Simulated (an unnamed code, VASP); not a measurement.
One calculation of Cu, two programs

```
CELL_PARAMETERS angstrom
1.21846 -3.97638 0.00000
1.21846 3.97638 0.00000
0.00000 0.00000 2.47550
ATOMIC_POSITIONS crystal
Cu 0.13387 0.86613 0.25000
Cu 0.86613 0.13387 0.75000
```

Alike in both runs: task single point; functional LDA; k mesh 12 × 12 × 11; occupations gaussian, width 0.2 eV; no spin polarisation.

|  | VASP | unnamed code |
| --- | --- | --- |
| version | VASP 6.6.1 | unnamed code |
| potentials or method | VASP PAW LDA potentials, release 64 (Cu), cutoff 520 eV | plane waves, PAW |
| valence electrons in the cell | 22 | 38 |

```tsv
	VASP	unnamed code	unnamed code less VASP
pressure (GPa)	-6.5	-7.5	-0.97
traceless stress, the component that is largest in VASP (GPa)	-0.58	-0.62	-0.044
rms of the force components (eV/Å)	0.022	0.025	+0.0029
```

LDA's correlation is that of Perdew and Zunger in VASP and of Perdew and Wang (1992) in the unnamed code. Atom by atom the forces differ by 0.003 eV/Å (rms over components). VASP's potentials hold 22 valence electrons a cell and the unnamed code's 38, so a difference there can come from the potentials and not from the codes.
